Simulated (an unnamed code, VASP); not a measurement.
## Two plane-wave programs on MgSe

Contents of INCAR:

```
SYSTEM = MgSe
PREC = Accurate
ENCUT = 600
EDIFF = 1E-6
ISMEAR = 0
SIGMA = 0.01
LREAL = .False.
LASPH = .True.
NELM = 120
ALGO = Normal
ISIF = 2
LWAVE = .False.
LCHARG = .False.
GGA = PE
NBANDS = 11
GGA_COMPAT = .False.
```

The input KPOINTS:

```
regular mesh
0
Gamma
  5 5 5
  0 0 0
```

POSCAR

```
MgSe
1.0
   -0.0593785600      2.9392387200      2.9392387200
    2.9392387200     -0.0593785600      2.9392387200
    2.9392387200      2.9392387200     -0.0593785600
Mg Se
1 1
Direct
    0.0000000000      0.0000000000      0.0000000000
    0.2500000000      0.2500000000      0.2500000000
```

Input for the unnamed code:

```yaml
crystal:
  lattice:
    - [-0.059378560000000004, 2.93923872, 2.93923872]
    - [2.93923872, -0.059378560000000004, 2.93923872]
    - [2.93923872, 2.93923872, -0.059378560000000004]
  atoms:
    - { symbol: Mg, position: [0.0, 0.0, 0.0] }
    - { symbol: Se, position: [0.25, 0.25, 0.25] }
basis:
  ecutwfc: 557.833418042754
kpoints:
  mp_grid:
    grid: [5, 5, 5]
hamiltonian:
  xc: pbe
scf:
  occupations:
    method: fixed
output:
  stress: true
```

Alike in both runs: task single point; functional PBE; k mesh 5 × 5 × 5; no spin polarisation.

|  | VASP | unnamed code |
| --- | --- | --- |
| version | VASP 6.6.1 | unnamed code |
| potentials or method | VASP PAW PBE potentials, release 64 (Mg, Se), cutoff 600 eV | plane waves, PAW |
| occupations | gaussian, width 0.01 eV | fixed |
| valence electrons in the cell | 8 | 26 |

|  | VASP | unnamed code | unnamed code less VASP |
| --- | --- | --- | --- |
| pressure (GPa) | 1.4 | 1.5 | +0.04 |
| traceless stress, the component that is largest in VASP (GPa) | 0.94 | 0.94 | -0.005 |

VASP's potentials hold 8 valence electrons a cell and the unnamed code's 26, so a difference there can come from the potentials and not from the codes.
